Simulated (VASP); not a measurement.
# LiSi16 (a cell with a defect) in VASP: a series of runs

Runs on LiSi16 (a cell with a defect). Level: PBE. Tasks: relaxation of the atoms.

Everything below comes from runs of VASP 6.6.1. Logs are shortened: lines on timing, memory, paths and dates and some standing lists are left out, and cuts for length are marked.

## (1) The cell of the first run

The cell holds a defect, 17 atoms: a = 7.679 Å, b = 7.679 Å, c = 7.679 Å, α = 60.00°, β = 60.00°, γ = 60.00°.

## (2) Relaxation of the atoms, PBE, collinear spin

Contents of INCAR:

```
  PREC = Accurate
  ENCUT = 520
  EDIFF = 1E-6
  ISMEAR = 0
  SIGMA = 0.02
  LREAL = Auto
  LASPH = True
  NELM = 150
  ALGO = Normal
  ISIF = 2
  LWAVE = False
  LCHARG = False
  ISPIN = 2
  MAGMOM = 0 0 0 0 0 0 0 0 0 0 0 0 0 0 0 0 1
  LORBIT = 11
  GGA = PE
  IBRION = 2
  NSW = 80
  EDIFFG = -0.03
  KPAR = 2
```

Contents of KPOINTS:

```
regular mesh
0
Gamma
  2 2 2
```

Contents of POSCAR:

```
LiSi16
1.0
    0.0000000000      5.4300000000      5.4300000000
    5.4300000000      0.0000000000      5.4300000000
    5.4300000000      5.4300000000      0.0000000000
Si Li
16 1
Direct
    0.0000000000      0.0000000000      0.0000000000
    0.1250000000      0.1250000000      0.1250000000
    0.0000000000      0.0000000000      0.5000000000
    0.1250000000      0.1250000000      0.6250000000
    0.0000000000      0.5000000000      0.0000000000
    0.1250000000      0.6250000000      0.1250000000
    0.0000000000      0.5000000000      0.5000000000
    0.1250000000      0.6250000000      0.6250000000
    0.5000000000      0.0000000000      0.0000000000
    0.6250000000      0.1250000000      0.1250000000
    0.5000000000      0.0000000000      0.5000000000
    0.6250000000      0.1250000000      0.6250000000
    0.5000000000      0.5000000000      0.0000000000
    0.6250000000      0.6250000000      0.1250000000
    0.5000000000      0.5000000000      0.5000000000
    0.6250000000      0.6250000000      0.6250000000
    0.8595279000      0.3841381000      0.3775989000
```

Potentials or basis: VASP PAW PBE potentials, release 64 (Si, Li_sv).

Launch:

```bash
$ cat potpaw_PBE.64/Si/POTCAR potpaw_PBE.64/Li_sv/POTCAR > POTCAR
$ mpirun -np 4 vasp_std > vasp.out
```

OUTCAR:

```text
PREC = Accurate
   ENCUT = 520
   EDIFF = 1E-6
   ISMEAR = 0
   LREAL = Auto
   LASPH = True
   NELM = 150
   ISIF = 2
   ISPIN = 2
   LORBIT = 11
   GGA = PE
   IBRION = 2
   NSW = 80
   EDIFFG = -0.03

 ion  position               nearest neighbor table
   1  0.000  0.000  0.000-   2 2.35   4 2.35   6 2.35  10 2.35
   2  0.125  0.125  0.125-   1 2.35   3 2.35   5 2.35   9 2.35  17 2.78
   3  0.000  0.000  0.500-   2 2.35   4 2.35   8 2.35  12 2.35  17 2.41
   4  0.125  0.125  0.625-   1 2.35   3 2.35   7 2.35  11 2.35  17 2.79
   5  0.000  0.500  0.000-   2 2.35   6 2.35   8 2.35  14 2.35  17 2.37
   6  0.125  0.625  0.125-   1 2.35   5 2.35   7 2.35  13 2.35  17 2.75
   7  0.000  0.500  0.500-   4 2.35   6 2.35   8 2.35  16 2.35  17 2.38
   8  0.125  0.625  0.625-   3 2.35   5 2.35   7 2.35  15 2.35
   9  0.500  0.000  0.000-   2 2.35  10 2.35  12 2.35  14 2.35
  10  0.625  0.125  0.125-   1 2.35   9 2.35  11 2.35  13 2.35
  11  0.500  0.000  0.500-   4 2.35  10 2.35  12 2.35  16 2.35
  12  0.625  0.125  0.625-   3 2.35   9 2.35  11 2.35  15 2.35  17 2.68
  13  0.500  0.500  0.000-   6 2.35  10 2.35  14 2.35  16 2.35
  14  0.625  0.625  0.125-   5 2.35   9 2.35  13 2.35  15 2.35  17 2.65
  15  0.500  0.500  0.500-  17 2.25  12 2.35  14 2.35  16 2.35   8 2.35
  16  0.625  0.625  0.625-   7 2.35  11 2.35  13 2.35  15 2.35  17 2.65
  17  0.860  0.384  0.378-  15 2.25   5 2.37   7 2.38   3 2.41  14 2.65  16 2.65  12 2.68   6 2.75
                             2 2.78   4 2.79

  LATTYP: Found a face centered cubic cell.
 ALAT       =    10.8600000000

  Lattice vectors:

 A1 = (   0.0000000000,   5.4300000000,   5.4300000000)
 A2 = (   5.4300000000,   0.0000000000,   5.4300000000)
 A3 = (   5.4300000000,   5.4300000000,   0.0000000000)

Analysis of symmetry for initial positions (statically):
=====================================================================
 Subroutine PRICEL returns:
 Original cell was already a primitive cell.

 Routine SETGRP: Setting up the symmetry group for a
 face centered cubic supercell.

 Subroutine GETGRP returns: Found  1 space group operations
 (whereof  1 operations were pure point group operations)
 out of a pool of 48 trial point group operations.

The static configuration has the point symmetry C_1 .

Analysis of symmetry for dynamics (positions and initial velocities):
=====================================================================
 Subroutine PRICEL returns:
 Original cell was already a primitive cell.

 Routine SETGRP: Setting up the symmetry group for a
 face centered cubic supercell.

 Subroutine GETGRP returns: Found  1 space group operations
 (whereof  1 operations were pure point group operations)
 out of a pool of 48 trial point group operations.

The dynamic configuration has the point symmetry C_1 .

Analysis of structural, dynamic, and magnetic symmetry:
=====================================================================
 Subroutine PRICEL returns:
 Original cell was already a primitive cell.

 Routine SETGRP: Setting up the symmetry group for a
 face centered cubic supercell.

 Subroutine GETGRP returns: Found  1 space group operations
 (whereof  1 operations were pure point group operations)
 out of a pool of 48 trial point group operations.

The overall configuration has the point symmetry C_1 .

 Subroutine INISYM returns: Found  1 space group operations
 (whereof  1 operations are pure point group operations),
 and found     1 'primitive' translations

----------------------------------------------------------------------------------------

                                     Primitive cell

  volume of cell :     320.2060

  direct lattice vectors                    reciprocal lattice vectors
     0.000000000  5.430000000  5.430000000    -0.092081031  0.092081031  0.092081031
     5.430000000  0.000000000  5.430000000     0.092081031 -0.092081031  0.092081031
[... 78 lines left out ...]
  0.000000  0.500000  0.500000      1.000000
  0.500000  0.000000  0.500000      1.000000
[... 38 lines left out ...]
 NGX is ok and might be reduce to    60

--------------------------------------- Ionic step        1  -------------------------------------------

 number of electron      67.0000005 magnetization       0.0202673

 number of electron      67.0000005 magnetization      -0.0067307

 Free energy of the ion-electron system (eV)
  ---------------------------------------------------
  ext. energy  EPLUGINS =         0.00000000
  ---------------------------------------------------
  free energy    TOTEN  =       -86.71139603 eV

  energy without entropy =      -86.70990420  energy(sigma->0) =      -86.71065012

------------------------ aborting loop because EDIFF is reached ----------------------------------------

  FORCE on cell =-STRESS in cart. coord.  units (eV):
  Direction    XX          YY          ZZ          XY          YZ          ZX
  --------------------------------------------------------------------------------------
  -------------------------------------------------------------------------------------
  Total        7.5217951      7.5277683      7.4991250     -0.2590463      0.4400916     -0.4799338
  in kB       37.6359251     37.6658128     37.5224935     -1.2961594      2.2020347     -2.4013883
  external PRESSURE =      37.6080771 kB  Pullay stress =       0.0000000 kB
[... 134 lines left out ...]
  FREE ENERGIE OF THE ION-ELECTRON SYSTEM (eV)
  ---------------------------------------------------
  free  energy   TOTEN  =       -86.8518278096 eV

  energy  without entropy=      -86.8517576599  energy(sigma->0) =      -86.85179273

[... ionic steps 4 to 10 ...]

--------------------------------------- Ionic step       11  -------------------------------------------

 number of electron      67.0000000 magnetization      -0.2485649

------------------------ aborting loop because EDIFF is reached ----------------------------------------
[... 97 lines left out ...]
--------------------------------------- Ionic step       13  -------------------------------------------

 number of electron      66.9999999 magnetization      -0.2485646

 Free energy of the ion-electron system (eV)
  ---------------------------------------------------
  ext. energy  EPLUGINS =         0.00000000
  ---------------------------------------------------
  free energy    TOTEN  =       -86.86466766 eV

  energy without entropy =      -86.86460539  energy(sigma->0) =      -86.86463652

 E-fermi :   6.6599     XC(G=0):  -9.5298

 val. band max:        6.6209332359   @ k =   0.0000   0.0000   0.0000
 cond. band min:       6.6989211681   @ k =   0.0000   0.0000   0.0000
 fundamental gap:      0.0779879322
 Fermi energy:         6.6599238405

 spin component 1

 k-point     1 :       0.0000    0.0000    0.0000
  band No.  band energies     occupation
      1     -40.4686      1.00000
      2      -5.9733      1.00000
      3      -3.7373      1.00000
      4      -3.6494      1.00000
      5      -3.6494      1.00000
      6      -3.6494      1.00000
[... 365 lines left out ...]
     43      10.1722      0.00000
     44      10.2822      0.00000
 Fermi energy:         6.6599238405

 spin component 2

 k-point     1 :       0.0000    0.0000    0.0000
  band No.  band energies     occupation
      1     -40.4682      1.00000
      2      -5.9899      1.00000
      3      -3.7501      1.00000
      4      -3.6617      1.00000
      5      -3.6617      1.00000
      6      -3.6616      1.00000
[... 409 lines left out ...]
  FREE ENERGIE OF THE ION-ELECTRON SYSTEM (eV)
  ---------------------------------------------------
  free  energy   TOTEN  =       -86.8646676552 eV

  energy  without entropy=      -86.8646053943  energy(sigma->0) =      -86.86463652

 reached required accuracy - stopping structural energy minimisation

 total charge

# of ion       s       p       d       tot
------------------------------------------
    1        0.743   0.954   0.000   1.697
    2        0.737   0.948   0.000   1.685
    3        0.745   0.965   0.000   1.710
    4        0.737   0.948   0.000   1.685
    5        0.745   0.964   0.000   1.710
    6        0.737   0.949   0.000   1.686
[... 9 lines left out ...]
   16        0.737   0.949   0.000   1.686
   17        2.028   0.088   0.000   2.115
--------------------------------------------------
tot         13.869  15.398   0.000  29.267

 magnetization (x)

# of ion       s       p       d       tot
------------------------------------------
    1        0.000  -0.002   0.000  -0.002
    2       -0.004   0.001   0.000  -0.003
    3        0.000  -0.003   0.000  -0.003
    4       -0.004   0.001   0.000  -0.003
    5        0.000  -0.003   0.000  -0.003
    6       -0.004   0.001   0.000  -0.003
[... 9 lines left out ...]
   16       -0.004   0.001   0.000  -0.003
   17        0.000   0.000   0.000   0.000
--------------------------------------------------
tot         -0.022  -0.011   0.000  -0.034
```

Wall time 14 min (4 MPI ranks of Intel Xeon Platinum 8488C (Sapphire Rapids), shared host); peak memory 0.45 GiB.

What came out:

```
Free energy                                           : -86.8647 eV
Energy gained by relaxing                             : 9.0 meV/atom
Ionic steps                                           : 13
Largest force after relaxing                          : 0.026 eV/Å
Net moment                                            : -0.25 μB per cell
Valence electrons inside the program's atomic spheres : Si 1.70, 1.69, 1.71 (each value once); Li 2.12
```

Forces in eV/Å, atoms in the order of the input:
```
Si   0.005 -0.005 -0.003
Si   0.006 -0.001 -0.004
Si   0.001 -0.002  0.002
Si   0.001 -0.007 -0.003
Si   0.003  0.002 -0.002
Si   0.003 -0.003 -0.003
Si  -0.002 -0.003 -0.003
Si  -0.016  0.019  0.009
Si  -0.002 -0.007 -0.005
Si  -0.004  0.004  0.003
Si   0.006  0.002 -0.005
Si  -0.002  0.001 -0.005
Si   0.006 -0.006  0.005
Si   0.000 -0.008  0.002
Si  -0.008  0.008  0.009
Si   0.007  0.000  0.003
Li  -0.004  0.005  0.002
```

Step by step:
| step | energy change (eV) | largest force (eV/Å) | pressure (GPa) |
| --- | --- | --- | --- |
| 1 | 0.0000 | 1.2872 | 3.76 |
| 2 | -0.1349 | 0.2453 | 3.54 |
| 3 | -0.1404 | 0.2746 | 3.55 |
| 4 | -0.1406 | 0.2835 | 3.55 |
| 5 | -0.1484 | 0.1702 | 3.54 |
| 6 | -0.1484 | 0.1704 | 3.54 |
| 7 | -0.1509 | 0.1213 | 3.54 |
| 8 | -0.1515 | 0.0854 | 3.54 |
| 9 | -0.1525 | 0.0463 | 3.53 |
| 10 | -0.1529 | 0.0357 | 3.53 |
| 11 | -0.1531 | 0.0380 | 3.53 |
| 12 | -0.1531 | 0.0395 | 3.53 |
| 13 | -0.1533 | 0.0262 | 3.53 |

Final structure:
```cif
data_structure
_symmetry_space_group_name_H-M 'P 1'
_symmetry_Int_Tables_number 1
_cell_length_a 7.6792
_cell_length_b 7.6792
_cell_length_c 7.6792
_cell_angle_alpha 60.000
_cell_angle_beta 60.000
_cell_angle_gamma 60.000
_cell_volume 320.21
loop_
_atom_site_label
_atom_site_type_symbol
_atom_site_fract_x
_atom_site_fract_y
_atom_site_fract_z
_atom_site_occupancy
Si1 Si 0.99707 0.00104 0.00094 1
Si2 Si 0.12629 0.12389 0.12328 1
Si3 Si 0.00161 0.99315 0.50259 1
Si4 Si 0.12628 0.12384 0.62653 1
Si5 Si 0.00179 0.50316 0.99213 1
Si6 Si 0.12632 0.62664 0.12347 1
Si7 Si 0.00176 0.50313 0.50281 1
Si8 Si 0.12249 0.62652 0.62540 1
Si9 Si 0.50069 0.00129 0.00113 1
Si10 Si 0.62502 0.12498 0.12500 1
Si11 Si 0.50069 0.00128 0.49689 1
Si12 Si 0.62215 0.12440 0.62672 1
Si13 Si 0.50070 0.49684 0.00121 1
Si14 Si 0.62231 0.62689 0.12396 1
Si15 Si 0.48945 0.50375 0.50336 1
Si16 Si 0.62229 0.62687 0.62681 1
Li1 Li 0.87262 0.37647 0.37536 1
```

Levels at points of the mesh, in eV from the Fermi level:
Spin up:
| k point | band 30 | band 31 | band 32 | band 33 | band 34 | band 35 | band 36 | band 37 |
| --- | --- | --- | --- | --- | --- | --- | --- | --- |
| (0.00, 0.00, 0.00) | -1.78 | -0.67 | -0.66 | -0.66 | -0.07 | -0.07 | -0.07 | 0.04 |
| (0.50, 0.00, 0.00) | -1.48 | -1.47 | -1.39 | -1.39 | 0.51 | 0.72 | 0.72 | 0.90 |
| (0.00, 0.50, 0.00) | -1.47 | -1.47 | -1.39 | -1.39 | 0.52 | 0.72 | 0.72 | 0.90 |
| (0.00, 0.00, 0.50) | -1.48 | -1.47 | -1.39 | -1.39 | 0.52 | 0.72 | 0.72 | 0.90 |
| (0.50, 0.50, 0.50) | -1.48 | -1.47 | -1.39 | -1.39 | 0.52 | 0.72 | 0.72 | 0.90 |
| (0.50, 0.50, 0.00) | -2.04 | -2.04 | -1.96 | -1.93 | 0.39 | 0.45 | 1.51 | 1.64 |
| (0.00, 0.50, 0.50) | -2.04 | -2.04 | -1.96 | -1.93 | 0.39 | 0.45 | 1.51 | 1.64 |
| (0.50, 0.00, 0.50) | -2.04 | -2.04 | -1.96 | -1.93 | 0.39 | 0.45 | 1.51 | 1.64 |
Spin down:
```
           k point  band 29  band 30  band 31  band 32  band 33  band 34  band 35  band 36  band 37  band 38
(0.00, 0.00, 0.00)    -1.79    -1.79    -0.67    -0.67    -0.67    -0.07    -0.07    -0.07    -0.04    -0.04
(0.50, 0.00, 0.00)    -2.79    -1.48    -1.48    -1.40    -1.40     0.50     0.68     0.68     0.86     0.86
(0.00, 0.50, 0.00)    -2.78    -1.48    -1.48    -1.40    -1.40     0.51     0.67     0.67     0.87     0.87
(0.00, 0.00, 0.50)    -2.78    -1.48    -1.48    -1.40    -1.40     0.51     0.68     0.68     0.86     0.87
(0.50, 0.50, 0.50)    -2.78    -1.48    -1.48    -1.40    -1.40     0.51     0.68     0.68     0.87     0.87
(0.50, 0.50, 0.00)    -2.58    -2.05    -2.05    -1.97    -1.94     0.36     0.42     1.48     1.62     1.62
(0.00, 0.50, 0.50)    -2.58    -2.05    -2.05    -1.97    -1.94     0.36     0.42     1.48     1.62     1.62
(0.50, 0.00, 0.50)    -2.58    -2.05    -2.05    -1.97    -1.94     0.36     0.42     1.48     1.62     1.62
```

Caveat: the k points lie up to 0.50 Å⁻¹ apart; the cutoff is under 1.25 times the usual one of these potentials, so pressure, stress and relaxed cells hold a basis-set (Pulay) error.

## (3) Relaxation of the atoms, PBE, collinear spin

INCAR: that of step 2 with these lines changed.

```diff
@@ -1 +1,2 @@
+SYSTEM = LiSi16
   PREC = Accurate
@@ -6,3 +7,3 @@
   LREAL = Auto
-  LASPH = True
+  LASPH = .True.
   NELM = 150
@@ -10,4 +11,4 @@
   ISIF = 2
-  LWAVE = False
-  LCHARG = False
+  LWAVE = .False.
+  LCHARG = .False.
   ISPIN = 2
```

Contents of KPOINTS:

```
regular mesh
0
Gamma
  2 2 2
  0 0 0
```

POSCAR: that of step 2 with these lines changed.

```diff
@@ -24,2 +24,2 @@
     0.6250000000      0.6250000000      0.6250000000
-    0.8595279000      0.3841381000      0.3775989000
+    1.2539943100      0.2525720700      0.2427459200
```

Potentials or basis: VASP PAW PBE potentials, release 64 (Si, Li_sv).

Launch:

```bash
$ cat potpaw_PBE.64/Si/POTCAR potpaw_PBE.64/Li_sv/POTCAR > POTCAR
$ mpirun -np 4 vasp_std > vasp.out
```

Run time: 9.4 min. Hardware: 4 MPI ranks of Intel Xeon Platinum 8488C (Sapphire Rapids), shared host; peak memory 0.47 GiB.

It converged, with:

```yaml
Free_energy: -86.8649 eV
Energy_gained_by_relaxing: 7.9 meV/atom
Ionic_steps: 10
Largest_force_after_relaxing: 0.019 eV/Å
Net_moment: -0.25 μB per cell
Valence_electrons_inside_the_program's_atomic_spheres: Si 1.71, 1.69, 1.70 (each value once); Li 2.12
```

Forces on the atoms (eV/Å):
```
Si   0.010  0.006 -0.012
Si  -0.012 -0.011 -0.006
Si   0.001  0.003  0.001
Si   0.008  0.009 -0.007
Si  -0.005  0.000  0.004
Si   0.007 -0.010  0.010
Si  -0.002  0.003  0.000
Si   0.000 -0.004  0.001
Si   0.000 -0.005  0.002
Si  -0.012  0.009  0.012
Si   0.003 -0.002 -0.002
Si  -0.003 -0.001  0.003
Si  -0.002 -0.004  0.002
Si   0.008  0.009 -0.009
Si  -0.007 -0.004  0.009
Si  -0.004 -0.003  0.000
Li   0.008  0.006 -0.010
```

Step by step:
| step | energy change (eV) | largest force (eV/Å) | pressure (GPa) |
| --- | --- | --- | --- |
| 1 | 0.0000 | 0.9612 | 3.74 |
| 2 | -0.1222 | 0.2376 | 3.53 |
| 3 | -0.1285 | 0.1613 | 3.53 |
| 4 | -0.1287 | 0.1546 | 3.53 |
| 5 | -0.1324 | 0.0830 | 3.53 |
| 6 | -0.1324 | 0.0937 | 3.53 |
| 7 | -0.1330 | 0.0574 | 3.53 |
| 8 | -0.1331 | 0.0518 | 3.53 |
| 9 | -0.1334 | 0.0357 | 3.53 |
| 10 | -0.1335 | 0.0192 | 3.53 |

Final structure:
```cif
data_structure
_symmetry_space_group_name_H-M 'P 1'
_symmetry_Int_Tables_number 1
_cell_length_a 7.6792
_cell_length_b 7.6792
_cell_length_c 7.6792
_cell_angle_alpha 60.000
_cell_angle_beta 60.000
_cell_angle_gamma 60.000
_cell_volume 320.21
loop_
_atom_site_label
_atom_site_type_symbol
_atom_site_fract_x
_atom_site_fract_y
_atom_site_fract_z
_atom_site_occupancy
Si1 Si 0.00078 0.00050 0.99858 1
Si2 Si 0.12241 0.12236 0.12203 1
Si3 Si 0.99845 0.99845 0.50119 1
Si4 Si 0.12279 0.12275 0.63177 1
Si5 Si 0.99834 0.50174 0.99836 1
Si6 Si 0.12232 0.63357 0.12192 1
Si7 Si 0.99843 0.50201 0.50112 1
Si8 Si 0.12801 0.62401 0.62397 1
Si9 Si 0.50183 0.99832 0.99834 1
Si10 Si 0.63379 0.12221 0.12186 1
Si11 Si 0.50210 0.99841 0.50107 1
Si12 Si 0.62402 0.12801 0.62396 1
Si13 Si 0.50176 0.50162 0.99832 1
Si14 Si 0.62402 0.62400 0.12800 1
Si15 Si 0.49993 0.49995 0.50013 1
Si16 Si 0.62403 0.62402 0.62394 1
Li1 Li 0.25098 0.25064 0.24818 1
```

Levels at points of the mesh, in eV from the Fermi level:
Spin up:
```
           k point  band 31  band 32  band 33  band 34  band 35  band 36
(0.00, 0.00, 0.00)    -0.67    -0.67    -0.67    -0.07    -0.07    -0.07
(0.50, 0.00, 0.00)    -1.47    -1.40    -1.40     0.51     0.72     0.72
(0.00, 0.50, 0.00)    -1.47    -1.40    -1.40     0.51     0.72     0.72
(0.00, 0.00, 0.50)    -1.48    -1.40    -1.40     0.52     0.72     0.72
(0.50, 0.50, 0.50)    -1.47    -1.40    -1.40     0.52     0.72     0.72
(0.50, 0.50, 0.00)    -2.04    -1.96    -1.93     0.39     0.45     1.51
(0.00, 0.50, 0.50)    -2.04    -1.96    -1.93     0.39     0.45     1.51
(0.50, 0.00, 0.50)    -2.04    -1.96    -1.93     0.39     0.45     1.51
```
Spin down:
```
           k point  band 31  band 32  band 33  band 34  band 35  band 36
(0.00, 0.00, 0.00)    -0.67    -0.67    -0.67    -0.08    -0.08    -0.07
(0.50, 0.00, 0.00)    -1.48    -1.41    -1.40     0.50     0.68     0.68
(0.00, 0.50, 0.00)    -1.48    -1.41    -1.40     0.50     0.68     0.68
(0.00, 0.00, 0.50)    -1.48    -1.41    -1.40     0.51     0.67     0.67
(0.50, 0.50, 0.50)    -1.48    -1.41    -1.40     0.50     0.68     0.68
(0.50, 0.50, 0.00)    -2.05    -1.98    -1.95     0.36     0.42     1.48
(0.00, 0.50, 0.50)    -2.05    -1.98    -1.95     0.36     0.42     1.48
(0.50, 0.00, 0.50)    -2.05    -1.98    -1.95     0.36     0.42     1.48
```

Caveat: the k points lie up to 0.50 Å⁻¹ apart; the cutoff is under 1.25 times the usual one of these potentials, so pressure, stress and relaxed cells hold a basis-set (Pulay) error.
